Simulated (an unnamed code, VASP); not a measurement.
One calculation of Al2SbP, two programs

File POSCAR:

```
Al2SbP
1.0
    4.1015378803      0.0000000000      0.0000000000
    0.0000000000      7.1158355510      0.0000000000
    0.0000000000      0.0000000000      6.7541677471
P Sb Al
2 2 4
Direct
    0.0000000000      0.6591638756     -0.0000699194
    0.0000000000      0.3408361244      0.4999300806
    0.5000000000      0.1696050396      0.0011857635
    0.5000000000      0.8303949604      0.5011857635
    0.0000000000      0.6459055893      0.3547728462
    0.5000000000      0.1901759888      0.3941113097
    0.5000000000      0.8098240112      0.8941113097
    0.0000000000      0.3540944107      0.8547728462
```

Contents of INCAR.step1:

```
PREC = Accurate
ENCUT = 400
EDIFF = 1E-5
ISMEAR = 0
SIGMA = 0.01
LREAL = F
LASPH = T
NELM = 120
ALGO = Normal
ISIF = 2
LWAVE = T
GGA = PE
NBANDS = 26
GGA_COMPAT = F
```

The input INCAR.step2:

```
PREC = Accurate
ENCUT = 400
EDIFF = 1E-6
ISMEAR = 0
SIGMA = 0.01
LREAL = F
LASPH = T
NELM = 120
ALGO = Normal
ISIF = 2
LWAVE = F
LCHARG = T
GGA = PE
LHFCALC = T
AEXX = 0.25
PRECFOCK = Normal
LELF = T
LVHAR = T
ISTART = 1
NBANDS = 26
GGA_COMPAT = F
```

File KPOINTS:

```
Automatic mesh
0
Gamma
  4 2 2
```

Input for the unnamed code:

```yaml
crystal:
  lattice:
    - [4.1015378803, 0.0, 0.0]
    - [0.0, 7.115835551, 0.0]
    - [0.0, 0.0, 6.7541677471]
  atoms:
    - { symbol: P, position: [0.0, 0.6591638756, -6.99194e-05] }
    - { symbol: Sb, position: [0.5, 0.1696050396, 0.0011857635] }
    - { symbol: Sb, position: [0.5, 0.8303949604, 0.5011857635] }
    - { symbol: P, position: [0.0, 0.3408361244, 0.4999300806] }
    - { symbol: Al, position: [0.0, 0.6459055893, 0.3547728462] }
    - { symbol: Al, position: [0.5, 0.1901759888, 0.3941113097] }
    - { symbol: Al, position: [0.5, 0.8098240112, 0.8941113097] }
    - { symbol: Al, position: [0.0, 0.3540944107, 0.8547728462] }
kpoints:
  mp_grid: { grid: [4, 2, 2] }
  band_path:
    path:
      - [0.0, 0.0, 0.0]
      - [0.5, 0.0, 0.0]
      - [0.5, 0.5, 0.0]
      - [0.0, 0.5, 0.0]
      - [0.0, 0.0, 0.5]
      - [0.5, 0.0, 0.5]
      - [0.5, 0.5, 0.5]
      - [0.0, 0.5, 0.5]
    npoints: 1
hamiltonian:
  xc: pbe0
scf:
  occupations: { method: fixed }
  n_extra_bands: 6
output:
  forces: true
  stress: true
  eigenvalues: true
```

Alike in both runs: task single point; functional PBE0; k mesh 4 × 2 × 2; no spin polarisation.

|  | VASP | unnamed code |
| --- | --- | --- |
| version | VASP 6.6.1 | unnamed code |
| potentials or method | VASP PAW PBE potentials, release 64 (P, Sb, Al) | plane waves, PAW |
| plane-wave cutoff (eV) | 400 | 420 |
| occupations | gaussian, width 0.01 eV | fixed |
| valence electrons in the cell | 32 | 52 |

|  | VASP | unnamed code | unnamed code less VASP |
| --- | --- | --- | --- |
| gap on the k mesh at the Fermi level (eV) | 2.21 | 2.15 | -0.060 |
| pressure (GPa) | -0.8 | -0.3 | +0.45 |
| rms of the force components (eV/Å) | 0.030 | 0.017 | -0.0131 |

VASP's potentials hold 32 valence electrons a cell and the unnamed code's 52, so a difference there can come from the potentials and not from the codes. The unnamed code's warnings: stress exchange threshold loose, stress scf threshold loose.

The k mesh is coarse, so the values compare programs but aren't converged. Spin-orbit coupling is off throughout.

Cost of the runs:

|  | unnamed code | VASP |
| --- | --- | --- |
| wall time | 62 s | not given |
| run on | 4 threads | 1 core |
| processor | Arm Neoverse V2 | Intel Xeon 8259CL |
| launch command | `dft run input.yaml --threads 4 --pin off --max-ram 6451MiB --backend cpu --events-out ev --progress --plain --runs-dir out` | `mpirun -np 1 vasp_std > vasp.out` |

Each run was timed once on a host shared with other jobs, which can slow it. A run may also have computed things that aren't shown. The unnamed code was a development build. These times show the scale of the cost.
